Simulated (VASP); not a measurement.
Write the native input for VASP 6.6.1 that does the following.

```
Task                   : single point
Functional             : LDA
Potentials or basis    : VASP PAW LDA potentials, release 64 (Cd, Te)
Cutoff                 : 500 eV
k mesh                 : 8 × 8 × 8
Occupations            : gaussian, width 0.02 eV
Spin                   : no spin polarisation
Dipole correction      : no
Further INCAR settings : ALGO = Normal; EDIFF = 1e-06; NBANDS = 16
```

The structure of CdTe lies in POSCAR:

```
CdTe
1.0
    0.0000000000      3.2043329265      3.2043329265
    3.2043329265      0.0000000000      3.2043329265
    3.2043329265      3.2043329265      0.0000000000
Cd Te
1 1
Direct
    0.0000000000      0.0000000000      0.0000000000
    0.2500000000      0.2500000000      0.2500000000
```

One way to write it, as run:

INCAR

```
SYSTEM = CdTe
ALGO = Normal
EDIFF = 1E-6
ENCUT = 500
GGA_COMPAT = .False.
ISIF = 2
ISMEAR = 0
LASPH = .True.
LCHARG = .True.
LELF = .True.
LREAL = .False.
LVHAR = .True.
LWAVE = .False.
NBANDS = 16
NELM = 120
PREC = Accurate
SIGMA = 0.02
```

KPOINTS

```
k-points
0
Gamma
  8 8 8
  0 0 0
```

Potentials or basis: VASP PAW LDA potentials, release 64 (Cd, Te).

The run is started by

```bash
$ cat potpaw_LDA.64/Cd/POTCAR potpaw_LDA.64/Te/POTCAR > POTCAR
$ mpirun -np 1 vasp_std > vasp.out
```

Results of the run:

```yaml
Pressure: 0.3 GPa
Band_gap_on_the_k_mesh: 0.66 eV
```

Caveat: semilocal functionals underestimate gaps, and a narrow one can read as zero; spin-orbit coupling is left out, which moves the levels of the heavy elements.

It took 35 s on 1 thread of Intel Xeon 8481C, on a shared host, peak memory 0.18 GiB.
